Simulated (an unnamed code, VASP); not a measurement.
# Two plane-wave programs on Y3Sc

```
Y Sc
1.0
     4.95675    0.00000    0.00000
     0.00000    4.95675    0.00000
     0.00000    0.00000    4.95675
Y Sc
3 1
Direct
  0.00000 0.50000 0.50000
  0.50000 0.00000 0.50000
  0.50000 0.50000 0.00000
  0.00000 0.00000 0.00000
```

Alike in both runs: task relaxation of cell and atoms; functional PBE; k mesh 10 × 10 × 10; occupations gaussian, width 0.1 eV; no spin polarisation.

|  | VASP | unnamed code |
| --- | --- | --- |
| version | VASP 6.6.1 | unnamed code |
| potentials or method | VASP PAW PBE potentials, release 64 (Y_sv, Sc_sv) | scalar-relativistic, plane waves, PAW |
| plane-wave cutoff (eV) | 600 | 420 |
| valence electrons in the cell | 44 | 44 |

```csv
,VASP,unnamed code,unnamed code less VASP
"gap on the k mesh at the Fermi level, each at its own relaxed structure (eV)",none,none,-
relaxed volume (Å³/atom),30.34,30.38,+0.041
relaxed length of the cell vector where the two differ most in proportion (Å),4.951,4.953,+0.0022
```

A gap of «none» marks a metal or a gap that the smearing closes.

Cost of the runs:

|  | VASP | unnamed code |
| --- | --- | --- |
| wall time | not given | 29 s |
| run on | 1 core | 1 thread |
| processor | Intel Xeon Platinum 8488C (Sapphire Rapids) | Arm Neoverse V2 |
| launch command | `mpirun -np 1 vasp_std > vasp.out` | `dft run input.yaml --threads 1 --pin off --max-ram 2560MiB --backend cpu --events-out ev --progress --plain --runs-dir out` |

Each run was timed once on a host shared with other jobs, which can slow it. The unnamed code's time covers its whole relaxation, of 3 steps. The unnamed code was a development build.
